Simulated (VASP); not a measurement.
Here is a VASP 6.6.1 calculation.

INCAR

```
SYSTEM = Rh
PREC     = Accurate       ! precision mode
ENCUT    = 520            ! plane-wave cutoff, eV
EDIFF    = 1E-7           ! SCF threshold, eV
ISMEAR   = 0              ! smearing method
SIGMA    = 0.15           ! smearing width, eV
LREAL    = .FALSE.        ! projectors in reciprocal space
LASPH    = .TRUE.         ! aspherical terms in the spheres
NELM     = 100            ! most SCF steps
ALGO     = Fast           ! electronic algorithm
ISIF     = 2              ! what is computed and relaxed
LWAVE    = .FALSE.        ! write WAVECAR
LCHARG   = .TRUE.         ! write CHGCAR
GGA      = PS             ! functional
LELF     = .TRUE.         ! ELF
LVHAR    = .TRUE.       
NBANDS   = 38             ! bands
```

The input KPOINTS:

```
Automatic mesh
0
G
  18 18 6
  0 0 0
```

The input POSCAR:

```
Rh
1.0
    2.4302155903      0.0000000000      0.0000000000
   -1.2151077952      2.2747041038      0.0000000000
    0.0000000000      0.0000000000      9.6875371721
Rh
4
Direct
    0.0000000000      0.0000000000      0.0000000000
    0.3333333333      0.6666666667      0.2500000000
    0.0000000000      0.0000000000      0.5000000000
    0.6666666667      0.3333333333      0.7500000000
```

Potentials or basis: VASP PAW PBE potentials, release 64 (Rh_pv).

The run is started by

```console
$ cat potpaw_PBE.64/Rh_pv/POTCAR > POTCAR
$ mpirun -np 1 vasp_std > vasp.out
```

Q: Predict the band gap on the k mesh.

A: Zero (bands 30 and 31 overlap by 2.61 eV).

Q: What does it give for the largest force?

A: 0.090 eV/Å.

Q: Predict the pressure.

A: 15.6 GPa.

Forces on the atoms (eV/Å):
```
Rh   0.000  0.000  0.000
Rh   0.000 -0.090  0.000
Rh   0.000  0.000  0.000
Rh   0.000  0.090  0.000
```

Caveat: the cell differs from its parent crystal (strain +e along x and -e along y -0.0367, strain +e along z and -e/2 along x and y +0.1100); the stress differs along the axes, from -27 to 57 GPa; the PAW data sets were made with another functional, which shifts forces and pressure a little.

Run time: the PBEsol single point behind this (4 atoms in its input) needed 6.7 min on one MPI rank of AMD EPYC 9R45 (Zen 5). The host was shared with other jobs.
